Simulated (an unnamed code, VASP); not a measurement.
GeSe in VASP and in the unnamed code

```
Ge Se
1.0
    11.25603    0.00000    0.00000
     0.00000    3.78719    0.00000
     0.00000    0.00000    4.66436
Ge Se
4 4
Direct
  0.12910 0.25000 0.11900
  0.87090 0.75000 0.88100
  0.37090 0.75000 0.61900
  0.62910 0.25000 0.38100
  0.84928 0.25000 0.51547
  0.15072 0.75000 0.48453
  0.65072 0.75000 0.01547
  0.34928 0.25000 0.98453
```

Alike in both runs: task single point; functional PBEsol; k mesh 2 × 6 × 4; occupations gaussian, width 0.1 eV; no spin polarisation.

|  | VASP | unnamed code |
| --- | --- | --- |
| version | VASP 6.6.1 | unnamed code |
| potentials or method | VASP PAW PBE potentials, release 64 (Ge_d, Se) | scalar-relativistic, plane waves, PAW |
| plane-wave cutoff (eV) | 500 | 420 |
| valence electrons in the cell | 80 | 120 |

VASP gave:

| Property | Result |
| --- | --- |
| gap on the k mesh at the Fermi level (eV) | 0.80 |
| least direct gap on the mesh (eV) | 0.80 |
| pressure (GPa) | -1.3 |
| traceless stress, the component that is largest in VASP (GPa) | -0.33 |
| rms of the force components (eV/Å) | 0.094 |

Estimate the unnamed code's values.

gap on the k mesh at the Fermi level (eV): 0.81; least direct gap on the mesh (eV): 0.81; pressure (GPa): -1.4; traceless stress, the component that is largest in VASP (GPa): -0.32; rms of the force components (eV/Å): 0.083.

VASP's potentials were made for PBE, not for PBEsol, and the unnamed code warns of the same on its side. Atom by atom the forces differ by 0.012 eV/Å (rms over components). VASP's potentials hold 80 valence electrons a cell and the unnamed code's 120, so a difference there can come from the potentials and not from the codes.

Time and hardware:

- unnamed code: 4 s of wall time on 4 threads of an Intel Xeon 6975P-C (Granite Rapids), started by `dft run input.yaml --threads 4 --pin off --max-ram 12288MiB --backend cpu --events-out ev --progress --plain --runs-dir out`.

Each time is that of a single run on a shared host, so it is rough. A time includes anything else that the run computed. The unnamed code was a development build. These times show the scale of the cost.
